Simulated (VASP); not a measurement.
# ZrSi11O24 (a cell with a defect) in VASP: relaxation of the atoms with PBEsol

Aim: the relaxation of the atoms of ZrSi11O24 (a cell with a defect) with PBEsol.

Everything below comes from runs of VASP 6.6.1. Logs are shortened: lines on timing, memory, paths and dates and some standing lists are left out, and cuts for length are marked.

### Step 1. The cell of the first run

The cell holds a defect, 72 atoms: a = 8.389 Å, b = 8.389 Å, c = 8.036 Å, α = 90.00°, β = 90.00°, γ = 90.00°.

### Step 2. Relaxation of the atoms, PBEsol

INCAR reads:

```
PREC = Accurate ; ENCUT = 520
EDIFF = 1E-7 ; ISMEAR = -1
SIGMA = 0.05 ; LREAL = Auto
LASPH = True ; NELM = 120
ALGO = Normal ; ISIF = 2
LWAVE = False ; LCHARG = False
GGA = PS ; IBRION = 2
NSW = 100 ; EDIFFG = -0.03
ISYM = -1 ; GGA_COMPAT = False
NELMIN = 4 ; KPAR = 1
```

KPOINTS reads:

```
explicit points
1
Reciprocal
  0.25000000   0.25000000   0.25000000 1
```

POSCAR reads:

```
ZrSi11O24
1.0
    8.3886930000      0.0000000000      0.0000000000
    0.0000000000      8.3886930000      0.0000000000
    0.0000000000      0.0000000000      8.0356430000
Zr Si O
2 22 48
Direct
    0.9988960000      0.0035510000      0.9977210000
    0.4956350000      0.5005360000      0.3378380000
    0.9996490000      0.9980570000      0.3332870000
    0.0047570000      0.9959910000      0.6707350000
    0.0014710000      0.5001200000      0.9990640000
    0.9989840000      0.4990320000      0.3331080000
    0.9975640000      0.5003720000      0.6666180000
    0.5013580000      0.9990860000      0.9990990000
    0.5027780000      0.9989770000      0.3352940000
    0.4984450000      0.9958960000      0.6650510000
    0.5030260000      0.4977900000      0.0032760000
    0.4977220000      0.5008600000      0.6645410000
    0.2514020000      0.2513490000      0.1676730000
    0.2515270000      0.2451090000      0.5016230000
    0.2500110000      0.2480500000      0.8384610000
    0.2526020000      0.7494770000      0.1677100000
    0.2505290000      0.7502680000      0.5027750000
    0.2516700000      0.7499790000      0.8306670000
    0.7508050000      0.2542370000      0.1679170000
    0.7510190000      0.2516440000      0.5034140000
    0.7515210000      0.2482030000      0.8331340000
    0.7516030000      0.7487950000      0.1683100000
    0.7465070000      0.7533630000      0.5032550000
    0.7484770000      0.7493910000      0.8304490000
    0.1525660000      0.1531020000      0.0002210000
    0.1562010000      0.1533320000      0.3284350000
    0.1553200000      0.1497820000      0.6701820000
    0.1521370000      0.6558110000      0.9997900000
    0.1571850000      0.6571000000      0.3333000000
    0.1515090000      0.6526110000      0.6675190000
    0.6504120000      0.1551100000      0.9998770000
    0.6526920000      0.1517400000      0.3287400000
    0.6485500000      0.1551720000      0.6631560000
    0.6554690000      0.6514720000      0.9984940000
    0.6546270000      0.6507750000      0.3256320000
    0.6496120000      0.6525030000      0.6628790000
    0.3488260000      0.3486000000      0.9985860000
    0.3430230000      0.3434400000      0.3301640000
    0.3471120000      0.3448690000      0.6685560000
    0.3477220000      0.8451460000      0.0011120000
    0.3470530000      0.8453960000      0.3314110000
    0.3474140000      0.8491930000      0.6673250000
    0.8478120000      0.3521310000      0.0014000000
    0.8463670000      0.3491850000      0.3371520000
    0.8463670000      0.3423310000      0.6685910000
    0.8460260000      0.8439190000      0.0015690000
    0.8477310000      0.8485200000      0.3388350000
    0.8495110000      0.8506570000      0.6661710000
    0.0989680000      0.4031050000      0.1702440000
    0.0944660000      0.4064120000      0.4993400000
    0.0990280000      0.4011850000      0.8311450000
    0.0988950000      0.8995780000      0.1678360000
    0.0914900000      0.9037120000      0.4972880000
    0.0974540000      0.9027580000      0.8338020000
    0.5976650000      0.4013470000      0.1649110000
    0.6016320000      0.4068730000      0.5008650000
    0.5901860000      0.4033590000      0.8374410000
    0.6001080000      0.9048540000      0.1630280000
    0.5990630000      0.9019340000      0.5011070000
    0.6006830000      0.9064420000      0.8366600000
    0.4019570000      0.0915670000      0.1682800000
    0.4046890000      0.1004730000      0.5002200000
    0.4059080000      0.0952610000      0.8331010000
    0.4015000000      0.5973320000      0.1693340000
    0.4035150000      0.5945670000      0.4979940000
    0.4060080000      0.5981590000      0.8320720000
    0.9050010000      0.1017240000      0.1648890000
    0.9027350000      0.0947200000      0.4972570000
    0.9027600000      0.0937140000      0.8326740000
    0.9027540000      0.6007440000      0.1651110000
    0.9020250000      0.5914530000      0.4989540000
    0.9046500000      0.5950940000      0.8310250000
```

Potentials or basis: VASP PAW PBE potentials, release 64 (Zr_sv, Si, O).

On the command line:

```sh
$ cat potpaw_PBE.64/Zr_sv/POTCAR potpaw_PBE.64/Si/POTCAR potpaw_PBE.64/O/POTCAR > POTCAR
$ mpirun -np 4 vasp_std > vasp.out
```

OUTCAR:

```text
PREC = Accurate
   ENCUT = 520
   EDIFF = 1E-7
   ISMEAR = -1
   LREAL = Auto
   LASPH = True
   NELM = 120
   ISIF = 2
   GGA = PS
   IBRION = 2
   NSW = 100
   EDIFFG = -0.03
   ISYM = -1
   NELMIN = 4

 ion  position               nearest neighbor table
   1  0.999  0.004  0.998-  69 1.73  67 1.76  54 1.77  25 1.80  52 1.83  46 1.85   4 2.63   3 2.70
                            21 3.20  15 3.21  19 3.26  13 3.27  22 3.28  24 3.28  18 3.29  16 3.31
   2  0.496  0.501  0.338-  65 1.70  64 1.77  56 1.77  55 1.83  35 1.84  38 1.84  12 2.63  11 2.69
                            17 3.22  16 3.22  13 3.23  14 3.24  23 3.27  19 3.27  20 3.27  22 3.29
   3  1.000  0.998  0.333-  53 1.72  68 1.75  52 1.77  47 1.79  67 1.79  26 1.85   1 2.70   4 2.71

   4  0.005  0.996  0.671-  54 1.71  53 1.75  69 1.76  48 1.78  27 1.81  68 1.83   1 2.63   3 2.71

   5  0.001  0.500  0.999-  72 1.77  70 1.78  51 1.78  43 1.79  49 1.80  28 1.82   7 2.67   6 2.68

   6  0.999  0.499  0.333-  50 1.74  71 1.74  49 1.75  70 1.79  44 1.79  29 1.88   7 2.68   5 2.68

   7  0.998  0.500  0.667-  72 1.73  71 1.74  50 1.76  51 1.78  30 1.82  45 1.83   5 2.67   6 2.68

   8  0.501  0.999  0.999-  60 1.73  58 1.75  63 1.75  61 1.77  31 1.81  40 1.82  10 2.68   9 2.70
[... 79 lines left out ...]
  71  0.902  0.591  0.499-   6 1.74   7 1.74  23 1.88
  72  0.905  0.595  0.831-   7 1.73   5 1.77  24 1.84

IMPORTANT INFORMATION: All symmetrisations will be switched off!
NOSYMM: (Re-)initialisation of all symmetry stuff for point group C_1.

----------------------------------------------------------------------------------------

                                     Primitive cell

  volume of cell :     565.4696

  direct lattice vectors                    reciprocal lattice vectors
     8.388693000  0.000000000  0.000000000     0.119208082  0.000000000  0.000000000
     0.000000000  8.388693000  0.000000000     0.000000000  0.119208082  0.000000000
     0.000000000  0.000000000  8.035643000     0.000000000  0.000000000  0.124445548

  length of vectors
     8.388693000  8.388693000  8.035643000     0.119208082  0.119208082  0.124445548

  position of ions in fractional coordinates (direct lattice)
     0.998896000  0.003551000  0.997721000
     0.495635000  0.500536000  0.337838000
     0.999649000  0.998057000  0.333287000
     0.004757000  0.995991000  0.670735000
     0.001471000  0.500120000  0.999064000
     0.998984000  0.499032000  0.333108000
[... 64 lines left out ...]
     0.902025000  0.591453000  0.498954000
     0.904650000  0.595094000  0.831025000

  ion indices of the primitive-cell ions
   primitive index   ion index
                 1           1
                 2           2
                 3           3
                 4           4
                 5           5
                 6           6
[... 64 lines left out ...]
                71          71
                72          72

----------------------------------------------------------------------------------------

 KPOINTS: explicit points

Read explicit list of k-points.

 Found      1 k-points:

 Following reciprocal coordinates:
            Coordinates               Weight
  0.250000  0.250000  0.250000      1.000000
   k-points           NKPTS =      1   k-points in BZ     NKDIM =      1   number of bands    NBANDS=    240
   number of dos      NEDOS =    301   number of ions     NIONS =     72
   total plane-waves  NPLWV = 245760
   dimension x,y,z NGX =    64 NGY =   64 NGZ =   60
   dimension x,y,z NGXF=   128 NGYF=  128 NGZF=  120
   ions per type =               2  22  48
   NGX,Y,Z   is equivalent  to a cutoff of  12.68, 12.68, 12.41 a.u.
   NGXF,Y,Z  is equivalent  to a cutoff of  25.37, 25.37, 24.83 a.u.
 SYSTEM =  unknown system
   PREC   = accura    normal or accurate (medium, high low for compatibility)
   ISTART =      0    job   : 0-new  1-cont  2-samecut
   ICHARG =      2    charge: 1-file 2-atom 10-const
   ISPIN  =      1    spin polarized calculation?
   LNONCOLLINEAR =      F non collinear calculations
   LSORBIT =      F    spin-orbit coupling
   LASPH  =      T    aspherical Exc in radial PAW
   ENCUT  =  520.0 eV  38.22 Ry    6.18 a.u.  15.60 15.60 14.94*2*pi/ulx,y,z
   NELM   =    120;   NELMIN=  4; NELMDL= -5     # of ELM steps
   EDIFF  = 0.1E-06   stopping-criterion for ELM
   LREAL  =      T    real-space projection
   EDIFFG = -.3E-01   stopping-criterion for IOM
   NSW    =    100    number of steps for IOM
   IBRION =      2    ionic relax: 0-MD 1-quasi-New 2-CG
   NFREE  =      1    steps in history (QN), initial steepest desc. (CG)
   ISIF   =      2    stress and relaxation
   ISYM   =     -1    0-nonsym 1-usesym 2-fastsym
   POTIM  = 0.5000    time-step for ionic-motion
   TEBEG  =    0.0;   TEEND  =   0.0 temperature during run
   PSTRESS=    0.0 pullay stress
   NELECT =     400.0000    total number of electrons
   NUPDOWN=      -1.0000    fix difference up-down
   EMIN   =  10.00;   EMAX   =-10.00  energy-range for DOS
   EFERMI =   0.00;   METHOD = LEGACY
   ISMEAR =    -1;   SIGMA  =   0.05  broadening in eV -4-tet -1-fermi 0-gaus
   EFERMI_NEDOS =   21; number of points for ismear=-14 and -15
   IALGO  =     38    algorithm
   IMIX   =      4    mixing-type and parameters
     AMIX     =   0.40;   BMIX     =  1.00
     AMIX_MAG =   1.60;   BMIX_MAG =  1.00
  volume/ion in A,a.u.               =       7.85        53.00
  Fermi-wavevector in a.u.,A,eV,Ry     =   1.458675  2.756495 28.949545  2.127732
  Thomas-Fermi vector in A             =   2.575331
   LORBIT       =      0    0 simple, 1 ext, 2 COOP (PROOUT), +10 PAW based schemes
   GGA     = PS    functional components
   LHFCALC =     F    Hartree Fock is set to
   AEXX    =    0.0000 exact exchange contribution
   IVDW    =     0    specifies the selected vdW correction
   LEPSILON=     F    determine dielectric tensor
   LRPA    =     F    only Hartree local field effects (RPA)
 conjugate gradient relaxation of ions
 non-spin polarized calculation
  energy-cutoff  :      520.00
  volume of cell :      565.47
 maximum number of plane-waves:     15222
 NGX is ok and might be reduce to    64
   NGX = 31   NGY = 31   NGZ = 29

--------------------------------------- Ionic step        1  -------------------------------------------

 number of electron     399.9999971 magnetization

 Free energy of the ion-electron system (eV)
  ---------------------------------------------------
  ext. energy  EPLUGINS =         0.00000000
  ---------------------------------------------------
  free energy    TOTEN  =      -578.66570008 eV

  energy without entropy =     -578.66570008  energy(sigma->0) =     -578.66570008

------------------------ aborting loop because EDIFF is reached ----------------------------------------

  FORCE on cell =-STRESS in cart. coord.  units (eV):
  Direction    XX          YY          ZZ          XY          YZ          ZX
  --------------------------------------------------------------------------------------
  -------------------------------------------------------------------------------------
  Total       83.5329997     82.9864900    116.4789638      1.2720306      1.3205303     -0.9476235
  in kB      236.6788355    235.1303785    330.0265238      3.6041173      3.7415341     -2.6849559
  external PRESSURE =     267.2785793 kB  Pullay stress =       0.0000000 kB
[... 299 lines left out ...]
  FREE ENERGIE OF THE ION-ELECTRON SYSTEM (eV)
  ---------------------------------------------------
  free  energy   TOTEN  =      -589.6478398735 eV

  energy  without entropy=     -589.6478398735  energy(sigma->0) =     -589.64783987

[... ionic steps 4 to 65 ...]

--------------------------------------- Ionic step       66  -------------------------------------------

 number of electron     399.9999956 magnetization

------------------------ aborting loop because EDIFF is reached ----------------------------------------

  FORCE on cell =-STRESS in cart. coord.  units (eV):
  Direction    XX          YY          ZZ          XY          YZ          ZX
  --------------------------------------------------------------------------------------
  -------------------------------------------------------------------------------------
  Total       44.5837527     44.5798313     79.6562655     14.5475231      0.1508569      0.1544051
  in kB      126.3217017    126.3105911    225.6946624     41.2183309      0.4274316      0.4374849
  external PRESSURE =     159.4423184 kB  Pullay stress =       0.0000000 kB
[... 197 lines left out ...]
  energy  without entropy=     -591.8921321756  energy(sigma->0) =     -591.89213218

--------------------------------------- Ionic step       68  -------------------------------------------

 number of electron     399.9999956 magnetization

 Free energy of the ion-electron system (eV)
  ---------------------------------------------------
  ext. energy  EPLUGINS =         0.00000000
  ---------------------------------------------------
  free energy    TOTEN  =      -591.89231725 eV

  energy without entropy =     -591.89231725  energy(sigma->0) =     -591.89231725

 E-fermi :   9.3160     XC(G=0): -12.5855

 val. band max:        8.0990120315   @ k =   0.2500   0.2500   0.2500
 cond. band min:      12.7153139671   @ k =   0.2500   0.2500   0.2500
 fundamental gap:      4.6163019355
 Fermi energy:         9.3160011018

 k-point     1 :       0.2500    0.2500    0.2500
  band No.  band energies     occupation
      1     -39.2175      2.00000
      2     -39.2102      2.00000
      3     -18.4106      2.00000
      4     -18.4073      2.00000
      5     -17.8990      2.00000
      6     -17.8912      2.00000
[... 204 lines left out ...]
    211      15.7777      0.00000
    212      15.8763      0.00000
 [bands above 212 left out]

------------------------ aborting loop because EDIFF is reached ----------------------------------------

  FORCE on cell =-STRESS in cart. coord.  units (eV):
  Direction    XX          YY          ZZ          XY          YZ          ZX
  --------------------------------------------------------------------------------------
  -------------------------------------------------------------------------------------
  Total       44.6249448     44.5738471     79.6492701     14.5531158      0.1490995      0.1413792
  in kB      126.4384137    126.2936357    225.6748419     41.2341771      0.4224520      0.4005778
  external PRESSURE =     159.4689637 kB  Pullay stress =       0.0000000 kB
[... 87 lines left out ...]
  FREE ENERGIE OF THE ION-ELECTRON SYSTEM (eV)
  ---------------------------------------------------
  free  energy   TOTEN  =      -591.8923172548 eV

  energy  without entropy=     -591.8923172547  energy(sigma->0) =     -591.89231725

 reached required accuracy - stopping structural energy minimisation
```

Run time: 78 min. Hardware: 4 MPI ranks of AMD EPYC 7R13 (Zen 3), shared host; peak memory 0.27 GiB.

What came out:

- Free energy: -591.8923 eV
- Energy gained by relaxing: 183.7 meV/atom
- Ionic steps: 68
- Pressure after relaxing: 15.9 GPa
- Largest force after relaxing: 0.028 eV/Å
- Band gap on the k mesh: 4.62 eV

Forces on the atoms (eV/Å):
```
Zr   0.007 -0.006  0.005
Zr   0.014 -0.015 -0.011
Si   0.007 -0.005 -0.001
Si   0.007 -0.002 -0.001
Si   0.005  0.006 -0.001
Si  -0.005  0.004  0.001
Si   0.002  0.003  0.000
Si  -0.009 -0.005  0.001
Si  -0.005 -0.001  0.000
Si  -0.003 -0.007  0.000
Si  -0.008  0.006  0.003
Si  -0.009  0.008  0.007
Si   0.001  0.004 -0.001
Si   0.001  0.000 -0.007
Si   0.002  0.004  0.004
Si   0.004 -0.009 -0.002
Si  -0.003  0.003 -0.002
Si   0.000  0.001 -0.003
Si   0.001 -0.002  0.000
Si   0.005  0.000  0.005
Si  -0.008  0.003  0.001
Si   0.000  0.002 -0.002
Si  -0.001 -0.004 -0.004
Si   0.001  0.001  0.006
O   -0.005 -0.006 -0.002
O    0.000  0.008 -0.003
O   -0.003  0.004  0.000
O    0.002 -0.004  0.002
O   -0.008  0.002  0.003
O    0.002 -0.002 -0.001
O    0.003 -0.006  0.000
O    0.001  0.005  0.000
O    0.005  0.006  0.002
O    0.001  0.008  0.003
O    0.007  0.002 -0.002
O   -0.004  0.005  0.004
O   -0.009 -0.003  0.000
O   -0.002 -0.003 -0.006
O   -0.002  0.004 -0.001
O    0.005 -0.001  0.003
O   -0.002  0.004  0.001
O    0.002 -0.002 -0.005
O    0.008 -0.004  0.002
O   -0.006 -0.001 -0.003
O   -0.002 -0.004  0.006
O    0.003  0.005 -0.001
O    0.000 -0.001  0.000
O   -0.001  0.005  0.002
O    0.002 -0.005 -0.003
O   -0.003 -0.002 -0.002
O    0.003 -0.002  0.002
O   -0.011  0.011 -0.008
O   -0.006  0.003  0.002
O   -0.001  0.002  0.005
O    0.002 -0.004  0.000
O    0.010 -0.005  0.006
O    0.002 -0.002 -0.001
O    0.004 -0.002  0.002
O    0.004  0.000 -0.004
O   -0.001 -0.005  0.001
O    0.003  0.009 -0.003
O   -0.003  0.007  0.003
O    0.004  0.003 -0.001
O    0.006 -0.010  0.025
O   -0.002  0.001 -0.002
O    0.003 -0.001 -0.002
O   -0.003 -0.005 -0.012
O    0.003 -0.003 -0.003
O   -0.005  0.002 -0.005
O   -0.007 -0.001 -0.001
O   -0.005 -0.001  0.005
O   -0.003  0.000 -0.003
```

Stress tensor (GPa, compression positive):
```
12.64  4.12  0.04
 4.12 12.63  0.04
 0.04  0.04 22.57
```

The path:
```tsv
step	energy change (eV)	largest force (eV/Å)	pressure (GPa)
1	0.0000	16.2027	26.73
3	-10.9821	3.9419	18.31
5	-11.0949	6.0049	17.21
7	-12.6654	1.6671	16.84
9	-12.9760	0.7186	16.97
11	-13.0496	0.3202	16.96
13	-13.0843	0.1910	16.77
15	-13.0903	0.1962	16.72
17	-13.0947	0.1233	16.75
19	-13.0959	0.0535	16.77
21	-13.0965	0.0533	16.77
23	-13.0971	0.0623	16.76
25	-13.0981	0.0599	16.75
27	-13.0988	0.0890	16.74
29	-13.1000	0.1592	16.74
31	-13.1004	0.1275	16.74
33	-13.1027	0.1464	16.73
35	-13.1092	0.2380	16.66
37	-13.1145	0.2345	16.60
39	-13.1225	0.2033	16.48
41	-13.1390	0.3147	16.28
43	-13.1528	0.2721	16.16
45	-13.1702	0.3314	16.16
47	-13.1850	0.3029	16.12
49	-13.1971	0.2700	16.04
51	-13.2052	0.1676	15.99
53	-13.2113	0.2166	15.98
55	-13.2174	0.1269	15.98
57	-13.2210	0.1007	15.97
59	-13.2234	0.0680	15.93
61	-13.2248	0.1082	15.93
63	-13.2257	0.0573	15.94
65	-13.2261	0.0514	15.94
67	-13.2264	0.0457	15.94
68	-13.2266	0.0281	15.95
```

Final structure:
```
Zr Si O
1.0
     8.38869    0.00000    0.00000
     0.00000    8.38869    0.00000
     0.00000    0.00000    8.03564
Zr Si O
2 22 48
Direct
  0.97657 0.02347 0.00037
  0.47578 0.52423 0.33309
  0.00085 0.99927 0.34092
  0.00273 0.99733 0.66095
  0.00357 0.49879 0.99901
  0.00144 0.49647 0.33446
  0.00134 0.49882 0.66671
  0.50140 0.99661 0.99899
  0.50370 0.99875 0.33446
  0.50136 0.99886 0.66674
  0.50106 0.49908 0.99257
  0.50291 0.49722 0.67245
  0.25380 0.24633 0.16680
  0.24683 0.24099 0.50170
  0.25909 0.25332 0.83186
  0.24421 0.75604 0.16240
  0.24717 0.75300 0.50642
  0.24792 0.75224 0.83166
  0.74409 0.25612 0.17099
  0.74765 0.25244 0.50172
  0.74727 0.25299 0.82712
  0.75370 0.74628 0.16674
  0.75909 0.75334 0.50160
  0.74679 0.74099 0.83177
  0.16922 0.16149 0.99779
  0.15118 0.14602 0.33355
  0.15624 0.15049 0.66845
  0.14492 0.65911 0.99654
  0.16618 0.64277 0.33478
  0.14822 0.65369 0.66892
  0.66564 0.14317 0.99869
  0.64503 0.15897 0.33681
  0.64823 0.15370 0.66454
  0.65126 0.64591 0.99989
  0.66914 0.66138 0.33575
  0.65634 0.65043 0.66495
  0.35414 0.34894 0.00003
  0.33872 0.33091 0.33581
  0.34959 0.34386 0.66508
  0.34097 0.85532 0.99652
  0.35731 0.83419 0.33483
  0.34643 0.85199 0.66897
  0.85692 0.33466 0.99868
  0.84111 0.35521 0.33691
  0.84637 0.35203 0.66447
  0.83860 0.83085 0.99774
  0.85392 0.84909 0.33347
  0.84956 0.84395 0.66842
  0.09954 0.40060 0.16674
  0.09723 0.39866 0.50089
  0.10141 0.40293 0.83262
  0.10100 0.89901 0.18310
  0.09976 0.90031 0.49975
  0.09944 0.90064 0.81908
  0.60085 0.39934 0.15085
  0.59919 0.40072 0.51400
  0.59981 0.40027 0.83362
  0.59949 0.90057 0.16666
  0.60145 0.90290 0.50091
  0.59723 0.89872 0.83259
  0.40613 0.09381 0.16681
  0.40063 0.09034 0.49946
  0.40970 0.09954 0.83399
  0.39117 0.60926 0.12890
  0.39318 0.60703 0.53763
  0.40412 0.59605 0.83194
  0.89123 0.10916 0.20408
  0.90397 0.09617 0.50156
  0.89330 0.10706 0.79627
  0.90638 0.59408 0.16682
  0.90990 0.59964 0.49938
  0.90066 0.59047 0.83394
```

Levels at points of the mesh, in eV from the valence-band top:
| k point | band 198 | band 199 | band 200 | band 201 | band 202 | band 203 |
| --- | --- | --- | --- | --- | --- | --- |
| (0.25, 0.25, 0.25) | -0.59 | -0.47 | 0.00 | 4.62 | 4.74 | 4.90 |

Caveat: the PAW data sets were made with another functional, which shifts forces and pressure a little.
